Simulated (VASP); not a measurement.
The system is SiSbSe.

```xyz
3
Lattice="0.0000 4.0837 3.2064 3.3112 0.0000 3.2064 3.3112 4.0837 0.0000" Properties=species:S:1:pos:R:3 pbc="T T T"
Si    3.3112    4.0837    4.8753
Sb    3.3112    4.0837    2.7628
Se    3.3112    4.0837    0.7721
```

The cell was generated, and may not be a known phase.

* Program: VASP 6.6.1
* Task: relaxation of cell and atoms
* Functional: PBE
* Potentials or basis: VASP PAW PBE potentials, release 64 (Si, Sb, Se)
* Cutoff: 500 eV
* k mesh: 5 × 5 × 5
* Occupations: gaussian, width 0.2 eV
* Spin: no spin polarisation

At the start: pressure 33.6 GPa; volume 28.90 Å³/atom.

Q: Where does the relaxation end?

A: Over 15 steps the energy falls by 1773.3 meV/atom and the volume is 35.31 Å³/atom (+22.2 %); space group Fmm2 (No. 42, to 0.1 Å) before and after.

The path:
| step | energy change (eV) | largest force (eV/Å) | pressure (GPa) | volume (Å³) |
| --- | --- | --- | --- | --- |
| 1 | 0.0000 | 15.3872 | 33.59 | 86.71 |
| 2 | -3.4219 | 1.6358 | -4.82 | 165.10 |
| 3 | -3.5301 | 1.5625 | -4.85 | 159.94 |
| 4 | -3.6322 | 1.5047 | -4.90 | 155.26 |
| 5 | -4.8845 | 1.5098 | -4.24 | 120.54 |
| 6 | -5.1439 | 0.2342 | 1.83 | 103.51 |
| 7 | -5.1876 | 0.9736 | -1.65 | 110.38 |
| 8 | -5.2059 | 0.7034 | -0.76 | 108.20 |
| 9 | -5.2066 | 0.6262 | -0.51 | 107.65 |
| 10 | -5.2530 | 0.2578 | 0.14 | 106.19 |
| 11 | -5.2575 | 0.5987 | 0.47 | 105.63 |
| 12 | -5.2896 | 0.5196 | 0.24 | 105.63 |
| 13 | -5.3149 | 0.4041 | 0.17 | 105.49 |
| 14 | -5.3160 | 0.3807 | 0.20 | 105.43 |
| 15 | -5.3199 | 0.0590 | 0.14 | 105.93 |

Final structure:
```cif
data_structure
_symmetry_space_group_name_H-M 'P 1'
_symmetry_Int_Tables_number 1
_cell_length_a 5.8874
_cell_length_b 5.0890
_cell_length_c 5.2425
_cell_angle_alpha 69.461
_cell_angle_beta 54.042
_cell_angle_gamma 56.498
_cell_volume 105.93
loop_
_atom_site_label
_atom_site_type_symbol
_atom_site_fract_x
_atom_site_fract_y
_atom_site_fract_z
_atom_site_occupancy
Si1 Si 0.77958 0.77958 0.22042 1
Sb1 Sb 0.48183 0.48183 0.51817 1
Se1 Se 0.05005 0.05005 0.94995 1
```

Caveat: the volume moved by over 15 % at a fixed basis, so the end points are rough; an odd number of electrons without spin polarisation forces a metal; a magnetic or distorted state may lie lower; the relaxation stopped at a loose force limit of 0.08 eV/Å, so its end isn't a converged minimum.

Run time: the PBE cell relaxation behind this (3 atoms in its input) took 4.5 min on one MPI rank of Intel Xeon 8481C. Launch command: `mpirun -np 1 vasp_std > vasp.out`. The host was shared with other jobs.
